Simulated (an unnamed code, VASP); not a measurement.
**One calculation of SnO2, two programs**

```
Sn O
1.0
    -1.98611    1.98611    5.09017
     1.98611   -1.98611    5.09017
     1.98611    1.98611   -5.09017
Sn O
2 4
Direct
  0.75000 0.25000 0.50000
  0.00000 0.00000 0.00000
  0.78473 0.82405 0.03932
  0.95300 0.45300 0.50000
  0.20300 0.20300 0.00000
  0.54700 0.04700 0.50000
```

Alike in both runs: task single point; functional LDA; k mesh 10 × 10 × 10; occupations gaussian, width 0.05 eV; no spin polarisation.

|  | VASP | unnamed code |
| --- | --- | --- |
| version | VASP 6.6.1 | unnamed code |
| potentials or method | VASP PAW LDA potentials, release 64 (Sn_d, O) | scalar-relativistic, plane waves, PAW |
| plane-wave cutoff (eV) | 520 | 420 |
| valence electrons in the cell | 52 | 52 |

|  | VASP | unnamed code | unnamed code less VASP |
| --- | --- | --- | --- |
| gap on the k mesh at the Fermi level (eV) | 1.47 | 1.44 | -0.027 |
| least direct gap on the mesh (eV) | 1.99 | 1.96 | -0.028 |
| pressure (GPa) | 2.0 | 1.1 | -0.85 |
| traceless stress, the component that is largest in VASP (GPa) | 4.87 | 4.98 | +0.108 |
| rms of the force components (eV/Å) | 1.483 | 1.458 | -0.0246 |

LDA's correlation is that of Perdew and Zunger in VASP and of Perdew and Wang (1992) in the unnamed code. Atom by atom the forces differ by 0.032 eV/Å (rms over components).

Time and hardware:

- unnamed code: 53 s of wall time on 1 thread of a virtual AMD Turin (Zen 5), started by `dft run input.yaml --threads 1 --pin off --max-ram 2560MiB --backend cpu --events-out ev --progress --plain --runs-dir out`.

Each run was timed once on a shared host, so it is rough. A time includes anything else that the run computed. The unnamed code was a development build. These times show the scale of the cost.
